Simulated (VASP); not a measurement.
# WCl3F2 (P4mm) in VASP: notebook, part 2 of 2

VASP 6.6.1.

## (3) Relaxation of cell and atoms, PBE

This run uses another cell than the first one, of 18.31 Å³/atom.

The input, INCAR:

```
SYSTEM = WCl3F2
ALGO = Normal ; EDIFF = 1E-7
EDIFFG = -0.08 ; ENCUT = 600
GGA = PE ; GGA_COMPAT = .False.
IBRION = 2 ; ISIF = 3
ISMEAR = 0 ; LASPH = .True.
LCHARG = .False. ; LREAL = .False.
LWAVE = .False. ; NELM = 120
NELMIN = 4 ; NSW = 36
PREC = Accurate ; SIGMA = 0.15
```

The input, KPOINTS:

```
k-points
0
Gamma
  3 3 2
  0 0 0
```

The input, POSCAR:

```
WCl3F2
1.0
    3.6957763000      0.0000000000      0.0000000000
    0.0000000000      3.6957763000      0.0000000000
    0.0000000000      0.0000000000      8.0435534900
W Cl F
1 3 2
Direct
    0.5000000000      0.5000000000      0.6236239100
    0.5000000000      0.0000000000      0.9983087800
    0.0000000000      0.5000000000      0.9983087800
    0.0000000000      0.0000000000      0.3792572600
    0.5000000000      0.5000000000      0.2665635600
    0.0000000000      0.0000000000      0.7339377400
```

Potentials or basis: VASP PAW PBE potentials, release 64 (W_sv, Cl, F).

Command:

```bash
$ cat potpaw_PBE.64/W_sv/POTCAR potpaw_PBE.64/Cl/POTCAR potpaw_PBE.64/F/POTCAR > POTCAR
$ mpirun -np 1 vasp_std > vasp.out
```

OUTCAR:

```text
SYSTEM = WCl3F2
   EDIFF = 1E-7
   EDIFFG = -0.08
   ENCUT = 600
   GGA = PE
   IBRION = 2
   ISIF = 3
   ISMEAR = 0
   LASPH = .True.
   LREAL = .False.
   NELM = 120
   NELMIN = 4
   NSW = 36
   PREC = Accurate

 ion  position               nearest neighbor table
   1  0.500  0.500  0.624-
   2  0.500  0.000  0.998-   3 2.61   3 2.61   3 2.61   3 2.61
   3  0.000  0.500  0.998-   2 2.61   2 2.61   2 2.61   2 2.61
   4  0.000  0.000  0.379-
   5  0.500  0.500  0.267-
   6  0.000  0.000  0.734-

  LATTYP: Found a simple tetragonal cell.
 ALAT       =     3.6957763000
 C/A-ratio  =     2.1764178449

  Lattice vectors:
[... 177 lines left out ...]
  -------------------------------------------------------------------------------------
  Total       -6.3730432     -6.3730432     -8.0899884      0.0000000      0.0000000      0.0000000
  in kB      -92.9390313    -92.9390313   -117.9774962      0.0000000      0.0000000      0.0000000
  external PRESSURE =    -101.2851863 kB  Pullay stress =       0.0000000 kB
[... 502 lines left out ...]
     28       5.3699      0.00000
     29       5.7896      0.00000

[... ionic steps 4 to 33 ...]

--------------------------------------- Ionic step       34  -------------------------------------------

 number of electron      48.9999999 magnetization

------------------------ aborting loop because EDIFF is reached ----------------------------------------
[... 75 lines left out ...]
--------------------------------------- Ionic step       36  -------------------------------------------

 number of electron      48.9999998 magnetization

 Free energy of the ion-electron system (eV)
  ---------------------------------------------------
  ext. energy  EPLUGINS =         0.00000000
  ---------------------------------------------------
  free energy    TOTEN  =       -22.25295818 eV

  energy without entropy =      -22.11994321  energy(sigma->0) =      -22.18645069

 E-fermi :   3.0296     XC(G=0):  -9.2158

 val. band max:        3.0087423320   @ k =   0.3333   0.0000   0.5000
 cond. band min:       3.1305210290   @ k =   0.3333   0.3333   0.0000
 fundamental gap:      0.1217786969
 Fermi energy:         3.0296455365
[... 223 lines left out ...]
  FREE ENERGIE OF THE ION-ELECTRON SYSTEM (eV)
  ---------------------------------------------------
  free  energy   TOTEN  =       -22.2529581760 eV

  energy  without entropy=      -22.1199432107  energy(sigma->0) =      -22.18645069

 reached required accuracy - stopping structural energy minimisation
```

OSZICAR:

```text
N       E                     dE             d eps       ncg     rms          rms(c)
DAV:   1     0.453321468564E+03    0.45332E+03   -0.28420E+04   396   0.179E+03
DAV:   2     0.105862804533E+02   -0.44274E+03   -0.42596E+03   429   0.415E+02
DAV:   3    -0.274709164321E+02   -0.38057E+02   -0.36189E+02   446   0.110E+02
[... 519 lines left out ...]
DAV:   5    -0.222529589466E+02    0.34788E-04   -0.13212E-04   404   0.747E-02    0.439E-02
DAV:   6    -0.222529588859E+02    0.60676E-07   -0.34819E-05   436   0.391E-02    0.267E-02
DAV:   7    -0.222529584527E+02    0.43317E-06   -0.66734E-06   404   0.177E-02    0.108E-02
DAV:   8    -0.222529581298E+02    0.32292E-06   -0.17692E-06   414   0.106E-02    0.294E-03
DAV:   9    -0.222529581760E+02   -0.46248E-07   -0.22498E-07   332   0.302E-03
  36 F= -.22252958E+02 E0= -.22186451E+02  d E =-.198447E-02
```

Wall time 15 min (1 thread of Intel Xeon (Emerald Rapids), shared host); peak memory 0.25 GiB.

Results:

```yaml
Free_energy: -22.2530 eV
Relaxed_volume: 19.08 Å³/atom
Relaxed_cell: a = 3.443 Å, b = 3.443 Å, c = 9.654 Å, α = 90.00°, β = 90.00°, γ = 90.00°
Space_group_after_relaxing_to_0.1_Å: P4mm (No. 99)
Energy_gained_by_relaxing: 791.6 meV/atom
Ionic_steps: 36
Pressure_after_relaxing: 0.2 GPa
Largest_force_after_relaxing: 0.073 eV/Å
Band_gap_on_the_k_mesh: zero (an odd number of electrons rules out a gap without spin polarisation)
```

Forces in eV/Å, atoms in the order of the input:
```
W    0.000  0.000 -0.020
Cl   0.000  0.000  0.009
Cl   0.000  0.000  0.009
Cl   0.000  0.000 -0.035
F    0.000  0.000  0.073
F    0.000  0.000 -0.035
```

Stress tensor (GPa, compression positive):
```
0.26 0.00 0.00
0.00 0.26 0.00
0.00 0.00 0.00
```

The path:
```csv
step,energy change (eV),largest force (eV/Å),pressure (GPa),volume (Å³)
1,0.0000,2.2770,-10.13,109.86
2,-1.4584,2.9791,-1.67,92.46
3,-1.6561,3.2620,8.21,84.26
4,-2.4173,2.0258,18.34,81.96
5,-2.4187,2.0070,17.74,82.04
6,-3.0061,4.0910,14.68,89.36
7,-3.0125,3.4822,14.63,88.77
8,-3.7281,1.0747,0.45,100.10
9,-3.7510,1.8198,-2.40,103.70
10,-3.7522,1.7083,-1.97,103.11
11,-3.9072,1.3241,-1.96,104.49
12,-4.2369,1.3354,-1.01,108.43
13,-3.7558,8.6363,5.68,115.48
14,-4.2406,3.4389,0.99,110.38
15,-4.2992,3.0703,0.57,111.08
16,-4.4250,2.0929,-0.44,113.11
17,-4.4685,1.3104,-1.60,116.90
18,-4.4839,1.2564,-1.27,115.57
19,-4.5107,1.2129,-1.34,115.08
20,-4.5764,1.0628,-1.49,113.62
21,-4.6407,0.6796,-1.54,110.69
22,-4.6426,0.6838,-1.51,110.11
23,-4.6647,0.4381,-0.38,108.93
24,-4.6707,0.3083,0.66,107.94
25,-4.6813,0.2446,0.67,107.94
26,-4.6933,0.4431,0.76,107.94
27,-4.7057,0.3179,0.85,108.66
28,-4.7248,0.3951,1.21,110.82
29,-4.7351,0.2323,0.38,112.31
30,-4.7378,0.3968,-0.35,113.71
31,-4.7420,0.2682,-0.42,114.54
32,-4.7443,0.2042,-0.50,115.57
33,-4.7468,0.1886,-0.09,115.08
34,-4.7476,0.2707,0.26,114.68
35,-4.7491,0.1178,0.21,114.56
36,-4.7495,0.0734,0.17,114.46
```

Final structure:
```cif
data_structure
_symmetry_space_group_name_H-M 'P 1'
_symmetry_Int_Tables_number 1
_cell_length_a 3.4433
_cell_length_b 3.4433
_cell_length_c 9.6536
_cell_angle_alpha 90.000
_cell_angle_beta 90.000
_cell_angle_gamma 90.000
_cell_volume 114.46
loop_
_atom_site_label
_atom_site_type_symbol
_atom_site_fract_x
_atom_site_fract_y
_atom_site_fract_z
_atom_site_occupancy
W1 W 0.50000 0.50000 0.52401 1
Cl1 Cl 0.50000 0.00000 0.00424 1
Cl2 Cl 0.00000 0.50000 0.00424 1
Cl3 Cl 0.00000 0.00000 0.44274 1
F1 F 0.50000 0.50000 0.32579 1
F2 F 0.00000 0.00000 0.69898 1
```

Caveat: the k points lie up to 0.61 Å⁻¹ apart in the final cell, too coarse for converged energies and pressures of a metal; a cell axis changed by over 15 % at a fixed basis, so the end point is rough; spin-orbit coupling is left out, which moves the levels of the heavy elements; this functional lacks dispersion, which binds layers or chains, so the pressure and a relaxed spacing across them are unreliable; an odd number of electrons without spin polarisation forces a metal; a magnetic or distorted state may lie lower; the relaxation stopped at a loose force limit of 0.08 eV/Å, so its end isn't a converged minimum.

The gap in the log of VASP goes by the Fermi energy; the results here count the filled bands.